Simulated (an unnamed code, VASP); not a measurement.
TaS2: VASP beside the unnamed code

File INCAR:

```
ALGO     = Normal         # electronic algorithm
DIPOL    = 0.5 0.5 0.628
EDIFF    = 1E-6           # SCF threshold, eV
ENCUT    = 400            # plane-wave cutoff, eV
GGA      = CA             # functional
GGA_COMPAT= F            
IDIPOL   = 3            
ISIF     = 2              # what is computed and relaxed
ISMEAR   = 0              # smearing method
LASPH    = T              # aspherical terms in the spheres
LCHARG   = F              # write CHGCAR
LDIPOL   = T            
LREAL    = F              # projectors in reciprocal space
LWAVE    = F              # write WAVECAR
NBANDS   = 18             # bands
NELM     = 120            # most SCF steps
NELMDL   = -8           
PREC     = Accurate       # precision mode
SIGMA    = 0.04           # smearing width, eV
```

KPOINTS

```
k-points
0
Gamma
  12 12 1
```

Contents of POSCAR:

```
TaS2
1.0
    3.2604540181      0.0000000000      0.0000000000
   -1.6302270090      2.8236360075      0.0000000000
    0.0000000000      0.0000000000     24.4800000000
S Ta
2 1
Direct
    0.3333333333      0.6666666667      0.5648456703
    0.3333333333      0.6666666667      0.6919908545
    0.6666666667      0.3333333333      0.6284169941
```

Input for the unnamed code:

```yaml
crystal:
  lattice:
    - [3.2604540181, 0.0, 0.0]
    - [-1.630227009, 2.8236360075, 0.0]
    - [0.0, 0.0, 24.48]
  atoms:
    - { symbol: S, position: [0.3333333333, 0.6666666667, 0.5648456703] }
    - { symbol: Ta, position: [0.6666666667, 0.3333333333, 0.6284169941] }
    - { symbol: S, position: [0.3333333333, 0.6666666667, 0.6919908545] }
basis:
  ecutwfc: 420
kpoints:
  mp_grid: { grid: [12, 12, 1] }
hamiltonian:
  xc: lda
  pseudopotentials: { kind: paw, paw: { folder: soft_1 } }
scf:
  occupations: { method: gaussian, width: 0.04 }
  n_extra_bands: 7
  max_iter: 160
output:
  forces: true
  eigenvalues: true
  write_density: true
  write_potential: true
  elf: true
  volumetric_format: npy
efield:
  axis: 3
  dipole_correction: true
```

Alike in both runs: task single point; functional LDA; k mesh 12 × 12 × 1; occupations gaussian, width 0.04 eV; no spin polarisation.

|  | VASP | unnamed code |
| --- | --- | --- |
| version | VASP 6.6.1 | unnamed code |
| potentials or method | VASP PAW LDA potentials, release 64 (S, Ta_pv), cutoff 400 eV | scalar-relativistic, plane waves, PAW |
| valence electrons in the cell | 23 | 25 |

The unnamed code gave:

* gap on the k mesh at the Fermi level (eV): none
* rms of the force components (eV/Å): 0.020

What did VASP give for the same quantities?

gap on the k mesh at the Fermi level (eV): none; rms of the force components (eV/Å): 0.000.

LDA's correlation is that of Perdew and Zunger in VASP and of Perdew and Wang (1992) in the unnamed code. A gap of «none» marks a metal or a gap that the smearing closes. VASP's potentials hold 23 valence electrons a cell and the unnamed code's 25, so a difference there can come from the potentials and not from the codes. The unnamed code's warnings: xc potential rough in thin density.

Neither program's run includes spin-orbit coupling.

Cost of the runs:

|  | VASP | unnamed code |
| --- | --- | --- |
| wall time | not given | 3.8 s |
| run on | 1 core | 2 threads |
| processor | Intel Xeon 6975P-C (Granite Rapids) | Intel Xeon Platinum 8559C (Emerald Rapids) |
| launch command | `mpirun -np 1 vasp_std > vasp.out` | `dft run input.yaml --threads 2 --pin off --max-ram 5120MiB --backend cpu --events-out ev --progress --plain --runs-dir out` |

Each time is that of a single run on a host shared with other jobs, which can slow it. A run may also have computed things that aren't shown. The unnamed code was a development build. These times show the scale of the cost.
